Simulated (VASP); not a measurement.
## CdSiN2: single point with PBE

CdSiN2:

```
CELL_PARAMETERS angstrom
3.03399 0.00000 0.00000
0.00000 3.03399 0.00000
0.00000 0.00000 5.11023
ATOMIC_POSITIONS crystal
Cd 0.00000 0.00000 0.00000
N 0.00000 0.50000 0.31974
N 0.50000 0.00000 0.68026
Si 0.50000 0.50000 0.50000
```

* Program: VASP 6.6.1
* Task: single point
* Functional: PBE
* Potentials or basis: VASP PAW PBE potentials, release 64 (Cd, N, Si)
* Cutoff: 600 eV
* k mesh: 2 × 2 × 2
* Occupations: gaussian, width 0.01 eV
* Spin: no spin polarisation

* Pressure: 4.9 GPa
* Largest force: 0.788 eV/Å
* Band gap on the k mesh: 1.07 eV (least direct gap 1.11 eV)

Forces in eV/Å, atoms in the order of the input:
```
Cd   0.000  0.000  0.000
N    0.000  0.000  0.788
N    0.000  0.000 -0.788
Si   0.000  0.000  0.000
```

Stress tensor (GPa, compression positive):
```
10.13  0.00  0.00
 0.00 10.13  0.00
 0.00  0.00 -5.68
```

Levels at points of the mesh, in eV from the valence-band top:
| k point | band 11 | band 12 | band 13 | band 14 | band 15 | band 16 |
| --- | --- | --- | --- | --- | --- | --- |
| (0.00, 0.00, 0.00) | -2.56 | -0.04 | -0.04 | 1.07 | 4.24 | 6.21 |
| (0.50, 0.00, 0.00) | -3.22 | -3.20 | -0.10 | 3.98 | 5.20 | 5.30 |
| (0.50, 0.50, 0.00) | -2.60 | -2.60 | -1.69 | 2.74 | 2.74 | 6.44 |
| (0.00, 0.00, 0.50) | -3.63 | -0.49 | -0.49 | 3.55 | 3.94 | 4.15 |
| (0.50, 0.00, 0.50) | -1.95 | -1.45 | 0.00 | 3.06 | 3.84 | 6.07 |
| (0.50, 0.50, 0.50) | -3.51 | -3.51 | -1.91 | 5.43 | 5.43 | 7.35 |

Wall time 13 s on 1 thread of Intel Xeon 8481C, with other jobs on the host, peak memory 0.16 GiB.

Caveat: the k points lie up to 1.04 Å⁻¹ apart, too coarse for converged energies, forces and pressures. A k mesh can miss the band edges.
